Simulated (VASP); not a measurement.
Here is a VASP 6.6.1 calculation.

Contents of INCAR:

```
SYSTEM = SnTe
ALGO = Normal
EDIFF = 1E-6
ENCUT = 500
GGA = PE
GGA_COMPAT = .False.
ISIF = 2
ISMEAR = 0
LASPH = .True.
LCHARG = .False.
LREAL = .False.
LWAVE = .False.
NBANDS = 17
NELM = 120
PREC = Accurate
SIGMA = 0.1
```

The input KPOINTS:

```
k-points
0
Gamma
  12 12 12
  0 0 0
```

The input POSCAR:

```
SnTe
1.0
    0.0000000000      3.2049117679      3.2049117679
    3.2049117679      0.0000000000      3.2049117679
    3.2049117679      3.2049117679      0.0000000000
Sn Te
1 1
Direct
    0.0000000000      0.0000000000      0.0000000000
    0.5000000000      0.5000000000      0.5000000000
```

Potentials or basis: VASP PAW PBE potentials, release 64 (Sn_d, Te).

The run is started by

```console
$ cat potpaw_PBE.64/Sn_d/POTCAR potpaw_PBE.64/Te/POTCAR > POTCAR
$ mpirun -np 1 vasp_std > vasp.out
```

Problem. Predict the band gap on the k mesh.

Solution. 0.05 eV.

Problem. What does it give for the pressure?

Solution. -0.1 GPa.

Caveat: semilocal functionals underestimate gaps, and a narrow one can read as zero; spin-orbit coupling is left out, which moves the levels of the heavy elements. A k mesh can miss the band edges.

Time and hardware: the PBE single point behind this (2 atoms in its input) needed 1.8 min on one MPI rank of Intel Xeon 8481C. The host was shared, so the time is rough.
